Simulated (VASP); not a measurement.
# HoAuF4 (P4/mmm) in VASP: a series of runs

HoAuF4 is run at these levels: PBE; tasks: relaxation of cell and atoms, single point.

Program: VASP 6.6.1. These are calculated values, not measurements. Logs are shortened: lines on timing, memory, paths and dates and some standing lists are left out, and cuts for length are marked.

## Step 1: The cell of the first run

The structure is tetragonal, space group P4/mmm (No. 123). The conventional cell has a = 4.231 Å, b = 4.231 Å, c = 5.400 Å, α = 90.00°, β = 90.00°, γ = 90.00°. Within 3.7 Å of Ho (site symmetry 4/mmm) lie 2 Au at 2.70 Å and 16 F at 3.43 to 3.67 Å. Within 2.8 Å of Au (site symmetry 4/mmm) lie 4 F at 2.12 Å and 2 Ho at 2.70 Å. F (site symmetry mmm) has 2 Au at 2.12 Å and 4 F at 2.19 Å within 2.8 Å. F (site symmetry 4mm) has 1 F at 1.15 Å within 1.5 Å.

The cell was generated, and may not be a known phase.

## Step 2: Relaxation of cell and atoms, PBE

INCAR

```
ALGO     = Normal         # electronic algorithm
EDIFF    = 1E-7           # SCF threshold, eV
EDIFFG   = -0.08          # ionic threshold
ENCUT    = 600            # plane-wave cutoff, eV
GGA      = PE             # functional
GGA_COMPAT= False        
IBRION   = 2              # ionic algorithm
ISIF     = 3              # what is computed and relaxed
ISMEAR   = 0              # smearing method
LASPH    = True           # aspherical terms in the spheres
LCHARG   = False          # write CHGCAR
LMAXMIX  = 6              # l up to which the mixer works
LREAL    = False          # projectors in reciprocal space
LWAVE    = False          # write WAVECAR
NELM     = 200            # most SCF steps
NELMIN   = 4            
NSW      = 36             # ionic steps
PREC     = Accurate       # precision mode
SIGMA    = 0.15           # smearing width, eV
```

KPOINTS

```
k-points
0
Gamma
  3 3 2
```

POSCAR

```
HoAuF4
1.0
    4.2307123800      0.0000000000      0.0000000000
    0.0000000000      4.2307123800      0.0000000000
    0.0000000000      0.0000000000      5.4002319600
Ho Au F
1 1 4
Direct
    0.5000000000      0.5000000000      0.5000000000
    0.5000000000      0.5000000000      0.0000000000
    0.0000000000      0.5000000000      0.0000000000
    0.5000000000      0.0000000000      0.0000000000
    0.0000000000      0.0000000000      0.1061549900
    0.0000000000      0.0000000000      0.8938450100
```

Potentials or basis: VASP PAW PBE potentials, release 64 (Ho_3, Au, F), 4f in core.

On the command line:

```bash
$ cat potpaw_PBE.64/Ho_3/POTCAR potpaw_PBE.64/Au/POTCAR potpaw_PBE.64/F/POTCAR > POTCAR
$ mpirun -np 1 vasp_std > vasp.out
```

OUTCAR:

```text
EDIFF = 1E-7
   EDIFFG = -0.08
   ENCUT = 600
   GGA = PE
   IBRION = 2
   ISIF = 3
   ISMEAR = 0
   LASPH = True
   LREAL = False
   NELM = 200
   NELMIN = 4
   NSW = 36
   PREC = Accurate

 ion  position               nearest neighbor table
   1  0.500  0.500  0.500-   2 2.70   2 2.70
   2  0.500  0.500  0.000-   3 2.12   4 2.12   4 2.12   3 2.12   1 2.70   1 2.70
   3  0.000  0.500  0.000-   2 2.12   2 2.12
   4  0.500  0.000  0.000-   2 2.12   2 2.12
   5  0.000  0.000  0.106-   6 1.15
   6  0.000  0.000  0.894-   5 1.15

  LATTYP: Found a simple tetragonal cell.
 ALAT       =     4.2307123800
 C/A-ratio  =     1.2764356153

  Lattice vectors:

 A1 = (   4.2307123800,   0.0000000000,   0.0000000000)
 A2 = (   0.0000000000,   4.2307123800,   0.0000000000)
 A3 = (   0.0000000000,   0.0000000000,   5.4002319600)

Analysis of symmetry for initial positions (statically):
=====================================================================
 Subroutine PRICEL returns:
 Original cell was already a primitive cell.

 Routine SETGRP: Setting up the symmetry group for a
 simple tetragonal supercell.

 Subroutine GETGRP returns: Found 16 space group operations
 (whereof 16 operations were pure point group operations)
 out of a pool of 16 trial point group operations.

The static configuration has the point symmetry D_4h.

Analysis of symmetry for dynamics (positions and initial velocities):
=====================================================================
 Subroutine PRICEL returns:
 Original cell was already a primitive cell.

 Routine SETGRP: Setting up the symmetry group for a
 simple tetragonal supercell.

 Subroutine GETGRP returns: Found 16 space group operations
 (whereof 16 operations were pure point group operations)
 out of a pool of 16 trial point group operations.

The dynamic configuration has the point symmetry D_4h.

 Subroutine INISYM returns: Found 16 space group operations
 (whereof 16 operations are pure point group operations),
 and found     1 'primitive' translations

----------------------------------------------------------------------------------------

                                     Primitive cell

  volume of cell :      96.6584

  direct lattice vectors                    reciprocal lattice vectors
     4.230712380  0.000000000  0.000000000     0.236366813  0.000000000  0.000000000
     0.000000000  4.230712380  0.000000000     0.000000000  0.236366813  0.000000000
     0.000000000  0.000000000  5.400231960     0.000000000  0.000000000  0.185177231

  length of vectors
     4.230712380  4.230712380  5.400231960     0.236366813  0.236366813  0.185177231

  position of ions in fractional coordinates (direct lattice)
     0.500000000  0.500000000  0.500000000
     0.500000000  0.500000000  0.000000000
     0.000000000  0.500000000  0.000000000
     0.500000000  0.000000000  0.000000000
     0.000000000  0.000000000  0.106154990
     0.000000000  0.000000000  0.893845010

  ion indices of the primitive-cell ions
   primitive index   ion index
                 1           1
                 2           2
                 3           3
                 4           4
                 5           5
                 6           6

----------------------------------------------------------------------------------------

 KPOINTS: k-points

Automatic generation of k-mesh.
 Grid dimensions read from file:
 generate k-points for:    3    3    2

 Generating k-lattice:

  Cartesian coordinates                     Fractional coordinates (reciprocal lattice)
     0.078788938  0.000000000  0.000000000     0.333333333  0.000000000  0.000000000
     0.000000000  0.078788938  0.000000000     0.000000000  0.333333333  0.000000000
     0.000000000  0.000000000  0.092588615     0.000000000  0.000000000  0.500000000

  Length of vectors
     0.078788938  0.078788938  0.092588615

  Shift w.r.t. Gamma in fractional coordinates (k-lattice)
     0.000000000  0.000000000  0.000000000

 Subroutine IBZKPT returns following result:
 ===========================================
[... 45 lines left out ...]
  ---------------------------------------------------
  ext. energy  EPLUGINS =         0.00000000
  ---------------------------------------------------
  free energy    TOTEN  =       -11.51543818 eV

  energy without entropy =      -11.45595260  energy(sigma->0) =      -11.48569539

------------------------ aborting loop because EDIFF is reached ----------------------------------------

  FORCE on cell =-STRESS in cart. coord.  units (eV):
  Direction    XX          YY          ZZ          XY          YZ          ZX
  --------------------------------------------------------------------------------------
  -------------------------------------------------------------------------------------
  Total       16.5636988     16.5636988     33.8419009      0.0000000      0.0000000      0.0000000
  in kB      274.5544511    274.5544511    560.9522759      0.0000000      0.0000000      0.0000000
  external PRESSURE =     370.0203927 kB  Pullay stress =       0.0000000 kB
[... 101 lines left out ...]
  FREE ENERGIE OF THE ION-ELECTRON SYSTEM (eV)
  ---------------------------------------------------
  free  energy   TOTEN  =       -19.0183192776 eV

  energy  without entropy=      -18.9476816020  energy(sigma->0) =      -18.98300044

 E-fermi :  -0.0346     XC(G=0):  -8.3726

 val. band max:       -0.0542035156   @ k =   0.3333   0.3333   0.5000
 cond. band min:      -0.0326869074   @ k =   0.3333   0.3333   0.5000
 fundamental gap:      0.0215166083
 Fermi energy:        -0.0345705978

 k-point     1 :       0.0000    0.0000    0.0000
  band No.  band energies     occupation
      1     -27.3497      2.00000
      2     -27.3497      2.00000
      3     -27.0910      2.00000
      4     -21.4868      2.00000
      5     -21.3211      2.00000
      6     -20.0263      2.00000
[... 175 lines left out ...]
     27       1.0845      0.00000
     28       1.1282      0.00000

 E-fermi :   3.7251     XC(G=0): -10.0346

 val. band max:        3.6345757973   @ k =   0.3333   0.3333   0.5000
 cond. band min:       3.8156056754   @ k =   0.3333   0.0000   0.5000
 fundamental gap:      0.1810298781
 Fermi energy:         3.7250809112

 k-point     1 :       0.0000    0.0000    0.0000
  band No.  band energies     occupation
      1     -22.6308      2.00000
      2     -22.6308      2.00000
      3     -22.5876      2.00000
      4     -21.7943      2.00000
      5     -21.3916      2.00000
      6     -19.0373      2.00000
[... 175 lines left out ...]
     27       5.5344      0.00000
     28       5.5766      0.00000

[... ionic steps 4 to 13 ...]

--------------------------------------- Ionic step       14  -------------------------------------------

 number of electron      48.0000003 magnetization

------------------------ aborting loop because EDIFF is reached ----------------------------------------

  FORCE on cell =-STRESS in cart. coord.  units (eV):
  Direction    XX          YY          ZZ          XY          YZ          ZX
  --------------------------------------------------------------------------------------
  -------------------------------------------------------------------------------------
  Total       -0.0134134     -0.0134134     -0.2034493      0.0000000     -0.0000000      0.0000000
  in kB       -0.2133322     -0.2133322     -3.2357327      0.0000000     -0.0000000      0.0000000
  external PRESSURE =      -1.2207990 kB  Pullay stress =       0.0000000 kB
[... 65 lines left out ...]
  energy  without entropy=      -23.1503461206  energy(sigma->0) =      -23.16864402

--------------------------------------- Ionic step       16  -------------------------------------------

 number of electron      48.0000006 magnetization

 Free energy of the ion-electron system (eV)
  ---------------------------------------------------
  ext. energy  EPLUGINS =         0.00000000
  ---------------------------------------------------
  free energy    TOTEN  =       -23.18757713 eV

  energy without entropy =      -23.15078383  energy(sigma->0) =      -23.16918048

 E-fermi :   3.1155     XC(G=0):  -9.5631

 val. band max:        3.0674713670   @ k =   0.3333   0.3333   0.5000
 cond. band min:       3.1723656824   @ k =   0.3333   0.0000   0.5000
 fundamental gap:      0.1048943154
 Fermi energy:         3.1154563413

 k-point     1 :       0.0000    0.0000    0.0000
  band No.  band energies     occupation
      1     -23.5493      2.00000
      2     -23.5493      2.00000
      3     -23.5118      2.00000
      4     -22.2135      2.00000
      5     -21.8399      2.00000
      6     -19.7976      2.00000
[... 208 lines left out ...]
  FREE ENERGIE OF THE ION-ELECTRON SYSTEM (eV)
  ---------------------------------------------------
  free  energy   TOTEN  =       -23.1875771314 eV

  energy  without entropy=      -23.1507838257  energy(sigma->0) =      -23.16918048

 reached required accuracy - stopping structural energy minimisation
```

Run time: 7.2 min. Hardware: 1 thread of Intel Xeon 6975P-C (Granite Rapids), shared host; peak memory 0.25 GiB.

Results:

- Free energy: -23.1876 eV
- Relaxed volume: 16.74 Å³/atom
- Relaxed cell: a = 3.928 Å, b = 3.928 Å, c = 6.509 Å, α = 90.00°, β = 90.00°, γ = 90.00°
- Space group after relaxing (to 0.1 Å): P4/mmm (No. 123)
- Energy gained by relaxing: 1945.4 meV/atom
- Ionic steps: 16
- Pressure after relaxing: 0.2 GPa
- Largest force after relaxing: 0.045 eV/Å
- Band gap on the k mesh: zero (bands 24 and 25 overlap by 1.71 eV)

Forces on the atoms (eV/Å):
```
Ho   0.000  0.000  0.000
Au   0.000  0.000  0.000
F    0.000  0.000  0.000
F    0.000  0.000  0.000
F    0.000  0.000  0.045
F    0.000  0.000 -0.045
```

Step by step:
```
step  energy change (eV)  largest force (eV/Å)  pressure (GPa)  volume (Å³)
   1              0.0000               24.3870           37.00        96.66
   2             -7.0438                0.1493          -14.86       157.89
   3             -7.5029                0.5686          -14.62       151.68
   4             -7.7645                0.9036          -14.30       147.21
   5             -8.2229                1.8368          -12.40       131.64
   6             -7.5494                3.4175           -6.04       113.30
   7             -8.3166                1.8997          -12.10       129.51
   8            -10.4349                1.8765           -6.70       105.92
   9            -11.0673                1.4902            4.07        91.12
  10            -11.4285                0.6482            5.44        91.83
  11            -11.5027                0.1170            7.15        92.24
  12            -11.6187                0.2485           -3.07       103.99
  13            -11.6561                0.2199           -0.13        99.82
  14            -11.6711                0.1324           -0.12       100.74
  15            -11.6715                0.0890           -0.14       100.61
  16            -11.6721                0.0446            0.16       100.42
```

Final structure:
```yaml
crystal:
  lattice:
    - [3.92789, 0.00000, 0.00000]
    - [0.00000, 3.92789, 0.00000]
    - [0.00000, 0.00000, 6.50882]
  atoms:
    - { symbol: Ho, position: [0.50000, 0.50000, 0.50000] }
    - { symbol: Au, position: [0.50000, 0.50000, 0.00000] }
    - { symbol: F, position: [0.00000, 0.50000, 0.00000] }
    - { symbol: F, position: [0.50000, 0.00000, 0.00000] }
    - { symbol: F, position: [0.00000, 0.00000, 0.32548] }
    - { symbol: F, position: [0.00000, 0.00000, 0.67452] }
```

Levels at points of the mesh, in eV from the Fermi level:
| k point | band 21 | band 22 | band 23 | band 24 | band 25 | band 26 | band 27 | band 28 |
| --- | --- | --- | --- | --- | --- | --- | --- | --- |
| (0.00, 0.00, 0.00) | -4.02 | -4.02 | -3.46 | -2.61 | -1.13 | -0.63 | 0.44 | 2.25 |
| (0.00, 0.00, 0.50) | -4.06 | -4.06 | -3.46 | -2.84 | -0.80 | -0.59 | 0.49 | 0.52 |

Caveat: the k points lie up to 0.53 Å⁻¹ apart in the final cell, too coarse for converged energies and pressures of a metal; the standard files for N, O and F lose accuracy on very short bonds; a cell axis changed by over 15 % at a fixed basis, so the end point is rough; spin-orbit coupling is left out, which moves the levels of the heavy elements; the 4f electrons are frozen in the core, so they carry no moment and show no levels; the run has no spin polarisation; the relaxation stopped at a loose force limit of 0.08 eV/Å, so its end isn't a converged minimum.

## Step 3: Single point, PBE

This run uses another cell than the first one, of 15.02 Å³/atom.

INCAR

```
ALGO = Normal ; EDIFF = 1E-6
ENCUT = 600 ; GGA = PE
GGA_COMPAT = False ; ISIF = 2
ISMEAR = 0 ; LASPH = True
LCHARG = False ; LMAXMIX = 6
LREAL = False ; LWAVE = False
NBANDS = 33 ; NELM = 200
PREC = Accurate ; SIGMA = 0.1
```

KPOINTS

```
k-points
0
Gamma
  4 4 4
```

POSCAR

```
HoAuF4
1.0
    3.8211562439      0.0000000000      0.0000000000
    0.0000000000      3.8211562439      0.0000000000
    0.0000000000      0.0000000000      6.1705606817
Ho Au F
1 1 4
Direct
    0.5000000000      0.5000000000      0.5000000000
    0.0000000000      0.0000000000      0.0000000000
    0.5000000000      0.0000000000      0.7028352524
    0.0000000000      0.5000000000      0.2971647476
    0.5000000000      0.0000000000      0.2971647476
    0.0000000000      0.5000000000      0.7028352524
```

Potentials or basis: VASP PAW PBE potentials, release 64 (Ho_3, Au, F), 4f in core.

On the command line:

```bash
$ cat potpaw_PBE.64/Ho_3/POTCAR potpaw_PBE.64/Au/POTCAR potpaw_PBE.64/F/POTCAR > POTCAR
$ mpirun -np 1 vasp_std > vasp.out
```

It took 56 s on 1 thread of Intel Xeon 6975P-C (Granite Rapids), shared host; peak memory 0.25 GiB.

The run converged. Its results:

- Free energy: -31.4861 eV
- Pressure: 0.4 GPa
- Largest force: 0.062 eV/Å
- Band gap on the k mesh: 0.88 eV (least direct gap 0.95 eV)

Forces on the atoms (eV/Å):
```
Ho   0.000  0.000  0.000
Au   0.000  0.000  0.000
F    0.000  0.000  0.062
F    0.000  0.000 -0.062
F    0.000  0.000 -0.062
F    0.000  0.000  0.062
```

Stress tensor (GPa, compression positive):
```
0.50 0.00 0.00
0.00 0.50 0.00
0.00 0.00 0.31
```

Levels at points of the mesh, in eV from the valence-band top:
```
           k point  band 22  band 23  band 24  band 25  band 26  band 27
(0.00, 0.00, 0.00)    -0.57    -0.07    -0.07     0.88     5.49     6.18
(0.50, 0.00, 0.00)    -0.37    -0.04    -0.04     2.78     4.76     6.23
(0.50, 0.50, 0.00)    -0.13    -0.12    -0.12     3.31     5.85     5.96
(0.00, 0.00, 0.50)    -0.31    -0.11    -0.11     1.79     5.44     5.75
(0.50, 0.00, 0.50)    -0.33    -0.28    -0.16     2.95     5.73     5.84
(0.50, 0.50, 0.50)    -0.26    -0.26    -0.11     3.80     5.47     6.13
```

Caveat: spin-orbit coupling is left out, which moves the levels of the heavy elements; the 4f electrons are frozen in the core, so they carry no moment and show no levels. Spin polarisation is off, so any magnetic state and its effect on volume and gap are missing.

## Step 4: Single point, PBE

This run uses another cell than the first one, of 17.20 Å³/atom.

INCAR

```
SYSTEM = HoAuF4
  ALGO = Normal
  EDIFF = 1E-6
  ENCUT = 600
  GGA = PE
  GGA_COMPAT = .False.
  ISIF = 2
  ISMEAR = 0
  LASPH = .True.
  LCHARG = .False.
  LMAXMIX = 6
  LREAL = .False.
  LWAVE = .False.
  NBANDS = 39
  NELM = 200
  PREC = Accurate
  SIGMA = 0.15
```

KPOINTS

```
k-points
0
Gamma
  3 3 2
  0 0 0
```

POSCAR

```
HoAuF4
1.0
    3.9265589543      0.0000000000      0.0000000000
    0.0000000000      3.9265589543      0.0000000000
    0.0000000000      0.0000000000      6.6919042468
Ho Au F
1 1 4
Direct
    0.5000000000      0.5000000000      0.5000000000
    0.5000000000      0.5000000000      0.0000000000
    0.0000000000      0.5000000000      0.0000000000
    0.5000000000      0.0000000000      0.0000000000
    0.0000000000      0.0000000000      0.3293520259
    0.0000000000      0.0000000000      0.6706479741
```

Potentials or basis: VASP PAW PBE potentials, release 64 (Ho, Au, F).

On the command line:

```bash
$ cat potpaw_PBE.64/Ho/POTCAR potpaw_PBE.64/Au/POTCAR potpaw_PBE.64/F/POTCAR > POTCAR
$ mpirun -np 1 vasp_std > vasp.out
```

It took 7.4 min on 1 thread of Intel Xeon 8481C, shared host; peak memory 0.25 GiB.

Results (log left out):

| Property | Result |
| --- | --- |
| Free energy | -24.2101 eV |
| Pressure | 3.1 GPa |
| Largest force | 0.276 eV/Å |
| Band gap on the k mesh | zero (bands 30 and 31 overlap by 0.02 eV) |

Forces in eV/Å, atoms in the order of the input:
```
Ho   0.000  0.000  0.000
Au   0.000  0.000  0.000
F    0.000  0.000  0.000
F    0.000  0.000  0.000
F    0.000  0.000 -0.276
F    0.000  0.000  0.276
```

Stress tensor (GPa, compression positive):
```
2.16 0.00 0.00
0.00 2.16 0.00
0.00 0.00 5.07
```

Levels at points of the mesh, in eV from the Fermi level:
| k point | band 29 | band 30 | band 31 | band 32 | band 33 | band 34 | band 35 | band 36 |
| --- | --- | --- | --- | --- | --- | --- | --- | --- |
| (0.00, 0.00, 0.00) | -0.09 | -0.08 | -0.04 | -0.04 | 0.06 | 1.74 | 2.24 | 3.92 |
| (0.00, 0.00, 0.50) | -0.08 | -0.08 | -0.04 | -0.04 | 0.66 | 1.28 | 1.77 | 2.68 |

Caveat: the k points lie up to 0.53 Å⁻¹ apart; spin-orbit coupling is left out, which moves the levels of the heavy elements; the run has no spin polarisation; semilocal functionals describe open f shells poorly, which spoils levels, moments and volumes. Spin polarisation is off, so any magnetic state and its effect on volume and gap are missing.

## Step 5: The runs side by side

| task | potentials or basis | cell | k mesh | smearing | gap on the mesh (eV) | pressure (GPa) | largest force (eV/Å) |
| --- | --- | --- | --- | --- | --- | --- | --- |
| relaxation of cell and atoms | VASP PAW PBE potentials, release 64 (Ho_3, Au, F), 4f in core | relaxed from a = 4.231, b = 4.231, c = 5.400 Å, 6 atoms, atomic positions A | 3 × 3 × 2 | gaussian 0.15 eV | none | 0.2 | 0.04 |
| single point | VASP PAW PBE potentials, release 64 (Ho_3, Au, F), 4f in core | a = 3.821, b = 3.821, c = 6.171 Å, 6 atoms, atomic positions B | 4 × 4 × 4 | gaussian 0.1 eV | 0.88 | 0.4 | 0.06 |
| single point | VASP PAW PBE potentials, release 64 (Ho, Au, F) | a = 3.927, b = 3.927, c = 6.692 Å, 6 atoms, atomic positions C | 3 × 3 × 2 | gaussian 0.15 eV | none | 3.1 | 0.28 |

Alike in all rows: level PBE; no spin polarisation; cutoff (eV) 600.

Caveats: some runs use coarse meshes; spin-orbit coupling is left out, which moves the levels of the heavy elements; the 4f electrons are frozen in the core, so they carry no moment and show no levels (at least some runs); the run has no spin polarisation (at least some runs); the standard files for N, O and F lose accuracy on very short bonds (at least some runs); a cell axis changed by over 15 % at a fixed basis, so the end point is rough (at least some runs); the relaxation stopped at a loose force limit of 0.08 eV/Å, so its end isn't a converged minimum (at least some runs); semilocal functionals describe open f shells poorly, which spoils levels, moments and volumes (at least some runs).

Total energies depend on the potentials used, so only differences within one code and one set of settings carry meaning.

The gap in the log of VASP goes by the Fermi energy; the results here count the filled bands.